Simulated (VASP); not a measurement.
HgS, 6 atoms in the cell. It takes space group P3_221 (No. 154, trigonal). Conventional cell: a = 4.217 Å, b = 4.217 Å, c = 9.662 Å, α = 90.00°, β = 90.00°, γ = 120.00°. Hg (site symmetry 2) has 4 S at 2.41 to 3.15 Å within 3.2 Å. S (site symmetry 2) has 4 Hg at 2.41 to 3.15 Å within 3.2 Å. 

```yaml
Program: VASP 6.6.1
Task: single point
Functional: PBE
Potentials_or_basis: VASP PAW PBE potentials, release 64 (Hg, S)
Cutoff: 500 eV
k_mesh: 5 × 5 × 2
Occupations: gaussian, width 0.01 eV
Spin: no spin polarisation
Dipole_correction: no
Further_INCAR_settings: ALGO = Normal; EDIFF = 1e-06; NBANDS = 36
```

Potentials or basis: VASP PAW PBE potentials, release 64 (Hg, S).

The run is started by

```console
$ cat potpaw_PBE.64/Hg/POTCAR potpaw_PBE.64/S/POTCAR > POTCAR
$ mpirun -np 1 vasp_std > vasp.out
```

Hardware: 1 thread of Intel(R) Xeon(R) Platinum 8124M CPU @ 3.00GHz (Skylake/Cascade Lake), with other jobs on the host.

Question: How long does it take, and how much memory?

Answer: Run time: 37 s on 1 thread of Intel(R) Xeon(R) Platinum 8124M CPU @ 3.00GHz (Skylake/Cascade Lake), with other jobs on the host, peak memory 0.26 GiB. Counts: scf iterations 15, k points 10.
